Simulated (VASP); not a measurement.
# MgGaF5 (P1) in VASP: single point with PBEsol

Aim: the single point of MgGaF5 with PBEsol.

All numbers are computed with VASP 6.6.1; they aren't measurements. Logs are shortened: lines on timing, memory, paths and dates and some standing lists are left out, and cuts for length are marked.

### Step 1. The cell of the first run

The typed cell holds 7 atoms: a = 5.267 Å, b = 5.270 Å, c = 5.270 Å, α = 137.32°, β = 97.69°, γ = 97.54°.

### Step 2. Single point, PBEsol

Contents of INCAR:

```
SYSTEM = MgGaF5
ALGO = Normal
EDIFF = 1E-6
ENCUT = 520
GGA = PS
ISIF = 2
ISMEAR = -1
LASPH = .True.
LCHARG = .False.
LREAL = .False.
LWAVE = .False.
NBANDS = 34
NELM = 60
PREC = Accurate
SIGMA = 0.05
```

Contents of KPOINTS:

```
k-points
0
Gamma
  6 6 6
  0 0 0
```

Contents of POSCAR:

```
MgGaF5
1.0
   -1.9150372549      3.4648797804      3.4738462710
    1.9210550328     -3.4691643929      3.4710809241
    1.9144933461      3.4690185033     -3.4740441804
Mg Ga F
1 1 5
Direct
    0.4913021616      0.5360988460      0.0269195816
   -0.0086782731     -0.2128833573     -0.2220641455
    0.7348133848      0.4847027400      0.3119299431
    0.2477461298      0.5774838530      0.7318733589
    0.1550055074      0.2515792248     -0.0142869942
    0.8275768907      0.8311410253      0.0786822559
    0.4912744479      0.0361162489      0.5269154233
```

Potentials or basis: VASP PAW PBE potentials, release 64 (Mg, Ga_d, F).

Command:

```sh
$ cat potpaw_PBE.64/Mg/POTCAR potpaw_PBE.64/Ga_d/POTCAR potpaw_PBE.64/F/POTCAR > POTCAR
$ mpirun -np 1 vasp_std > vasp.out
```

OUTCAR:

```text
SYSTEM = MgGaF5
   EDIFF = 1E-6
   ENCUT = 520
   GGA = PS
   ISIF = 2
   ISMEAR = -1
   LASPH = .True.
   LREAL = .False.
   NELM = 60
   PREC = Accurate

 ion  position               nearest neighbor table
   1  0.491  0.536  0.027-   7 1.92   7 1.92   3 2.04   4 2.04   6 2.04   5 2.04
   2  0.991  0.787  0.778-   5 1.79   6 1.79   3 1.79   4 1.79
   3  0.735  0.485  0.312-   2 1.79   1 2.04
   4  0.248  0.577  0.732-   2 1.79   1 2.04
   5  0.155  0.252  0.986-   2 1.79   1 2.04
   6  0.828  0.831  0.079-   2 1.79   1 2.04
   7  0.491  0.036  0.527-   1 1.92   1 1.92

  LATTYP: Found a triclinic cell.
 ALAT       =     5.2669125201
 B/A-ratio  =     1.3165015142
 C/A-ratio  =     0.7282349026
 COS(alpha) =     0.0001164561
 COS(beta)  =     0.3641321701
 COS(gamma) =     0.6578675501

  Lattice vectors:

 A1 = (  -1.9150372549,   3.4648797804,   3.4738462710)
 A2 = (  -0.0005439088,   6.9338982837,  -0.0001979094)
 A3 = (  -3.8355483789,   0.0001458896,   0.0029632563)

Analysis of symmetry for initial positions (statically):
=====================================================================
 Subroutine PRICEL returns:
 Original cell was already a primitive cell.

 Routine SETGRP: Setting up the symmetry group for a
 triclinic supercell.

 Subroutine GETGRP returns: Found  1 space group operations
 (whereof  1 operations were pure point group operations)
 out of a pool of  2 trial point group operations.

The static configuration has the point symmetry C_1 .

Analysis of symmetry for dynamics (positions and initial velocities):
=====================================================================
 Subroutine PRICEL returns:
 Original cell was already a primitive cell.

 Routine SETGRP: Setting up the symmetry group for a
 triclinic supercell.

 Subroutine GETGRP returns: Found  1 space group operations
 (whereof  1 operations were pure point group operations)
 out of a pool of  2 trial point group operations.

The dynamic configuration has the point symmetry C_1 .

 Subroutine INISYM returns: Found  1 space group operations
 (whereof  1 operations are pure point group operations),
 and found     1 'primitive' translations

----------------------------------------------------------------------------------------

                                     Primitive cell

[... 101 lines left out ...]
   LREAL  =      F    real-space projection
   EDIFFG = 0.1E-04   stopping-criterion for IOM
   NSW    =      0    number of steps for IOM
   IBRION =     -1    ionic relax: 0-MD 1-quasi-New 2-CG
   NFREE  =      0    steps in history (QN), initial steepest desc. (CG)
   ISIF   =      2    stress and relaxation
   ISYM   =      2    0-nonsym 1-usesym 2-fastsym
   POTIM  = 0.5000    time-step for ionic-motion
   TEBEG  =    0.0;   TEEND  =   0.0 temperature during run
   PSTRESS=    0.0 pullay stress
   NELECT =      50.0000    total number of electrons
   NUPDOWN=      -1.0000    fix difference up-down
   EMIN   =  10.00;   EMAX   =-10.00  energy-range for DOS
   EFERMI =   0.00;   METHOD = LEGACY
   ISMEAR =    -1;   SIGMA  =   0.05  broadening in eV -4-tet -1-fermi 0-gaus
   EFERMI_NEDOS =   21; number of points for ismear=-14 and -15
   IALGO  =     38    algorithm
   IMIX   =      4    mixing-type and parameters
     AMIX     =   0.40;   BMIX     =  1.00
     AMIX_MAG =   1.60;   BMIX_MAG =  1.00
  volume/ion in A,a.u.               =      13.19        89.03
  Fermi-wavevector in a.u.,A,eV,Ry     =   1.334291  2.521444 24.222891  1.780332
  Thomas-Fermi vector in A             =   2.463084
   LORBIT       =      0    0 simple, 1 ext, 2 COOP (PROOUT), +10 PAW based schemes
   GGA     = PS    functional components
   LHFCALC =     F    Hartree Fock is set to
   AEXX    =    0.0000 exact exchange contribution
   IVDW    =     0    specifies the selected vdW correction
   LEPSILON=     F    determine dielectric tensor
   LRPA    =     F    only Hartree local field effects (RPA)
 non-spin polarized calculation
  energy-cutoff  :      520.00
  volume of cell :       92.35
 maximum number of plane-waves:      2504
   NGX = 19   NGY = 19   NGZ = 19

 number of electron      50.0000003 magnetization

 Free energy of the ion-electron system (eV)
  ---------------------------------------------------
  ext. energy  EPLUGINS =         0.00000000
  ---------------------------------------------------
  free energy    TOTEN  =       -35.33010466 eV

  energy without entropy =      -35.33010466  energy(sigma->0) =      -35.33010466

 E-fermi :  -0.7428     XC(G=0):  -9.2864

 val. band max:       -1.9433824468   @ k =   0.1667   0.3333   0.3333
 cond. band min:       2.7844078383   @ k =   0.0000   0.0000   0.0000
 fundamental gap:      4.7277902851
 Fermi energy:        -0.7428470260

 k-point     1 :       0.0000    0.0000    0.0000
  band No.  band energies     occupation
      1     -23.4215      2.00000
      2     -22.9239      2.00000
      3     -22.9231      2.00000
      4     -22.7736      2.00000
      5     -20.9267      2.00000
      6     -13.9123      2.00000
[... 877 lines left out ...]
     33      13.0332      0.00000
     34      13.6012      0.00000

 [... further k-points ...]

------------------------ aborting loop because EDIFF is reached ----------------------------------------

  FORCE on cell =-STRESS in cart. coord.  units (eV):
  Direction    XX          YY          ZZ          XY          YZ          ZX
  --------------------------------------------------------------------------------------
  -------------------------------------------------------------------------------------
  Total       -0.1539572     -0.0997845     -0.1343816      0.0019325      0.0049105     -0.0005757
  in kB       -2.6709612     -1.7311338     -2.3313495      0.0335258      0.0851914     -0.0099876
  external PRESSURE =      -2.2444815 kB  Pullay stress =       0.0000000 kB

 VOLUME and BASIS-vectors are now :
 -----------------------------------------------------------------------------
  energy-cutoff  :      520.00
  volume of cell :       92.35
      direct lattice vectors                 reciprocal lattice vectors
    -1.915037255  3.464879780  3.473846271     0.000116798  0.144223139  0.144078866
     1.921055033 -3.469164393  3.471080924     0.260829982  0.000024563  0.143763996
     1.914493346  3.469018503 -3.474044180     0.260724292  0.144239466 -0.000136930

 POSITION                                       TOTAL-FORCE (eV/Angst)
 -----------------------------------------------------------------------------------
      0.14055     -0.06413      3.47403         0.000353     -0.000843     -0.000203
      1.10303      3.40285      3.47326        -0.000986      0.001440     -0.000192
      0.12113      1.94662      3.15141        -0.039536     -0.096398     -0.006997
      2.03610      1.39391      0.32256        -0.038548      0.095791      0.005320
      2.07360      3.08376     -2.01269         0.039444     -0.006764      0.096291
      0.16246      0.25704      5.48649         0.039126      0.006326     -0.093980
      0.13735      3.40479      0.00145         0.000147      0.000449     -0.000238
 -----------------------------------------------------------------------------------
    total drift:                               -0.000066      0.001469     -0.000213

  FREE ENERGIE OF THE ION-ELECTRON SYSTEM (eV)
  ---------------------------------------------------
  free  energy   TOTEN  =       -35.3301046566 eV

  energy  without entropy=      -35.3301046565  energy(sigma->0) =      -35.33010466
```

stdout:

```text
POSCAR found type information on POSCAR MgGaF
 POSCAR found :  3 types and       7 ions
 scaLAPACK will be used
 -----------------------------------------------------------------------------
|                                                                             |
|                                                                             |
|     You enforced a specific xc type in the INCAR file but a different       |
|     I HOPE YOU KNOW WHAT YOU ARE DOING!                                     |
|                                                                             |
 -----------------------------------------------------------------------------

 LDA part: xc-table for (Slater+PW92), standard interpolation
 POSCAR, INCAR and KPOINTS ok, starting setup
 FFT: planning ... GRIDC
 FFT: planning ... GRID_SOFT
 FFT: planning ... GRID
 WAVECAR not read
 entering main loop
```

Wall time 3.8 min (1 thread of AMD EPYC 9R45 (Zen 5), shared host); peak memory 0.42 GiB.

What came out:

- Free energy: -35.3301 eV
- Pressure: -0.2 GPa
- Largest force: 0.104 eV/Å
- Band gap on the k mesh: 4.73 eV (least direct gap 4.87 eV)

Forces in eV/Å, atoms in the order of the input:
```
Mg   0.000 -0.001  0.000
Ga  -0.001  0.001  0.000
F   -0.040 -0.096 -0.007
F   -0.039  0.096  0.005
F    0.039 -0.007  0.096
F    0.039  0.006 -0.094
F    0.000  0.000  0.000
```

Stress tensor (GPa, compression positive):
```
-0.27  0.00  0.00
 0.00 -0.17  0.01
 0.00  0.01 -0.23
```

Caveat: the PAW data sets were made with another functional, which shifts forces and pressure a little.
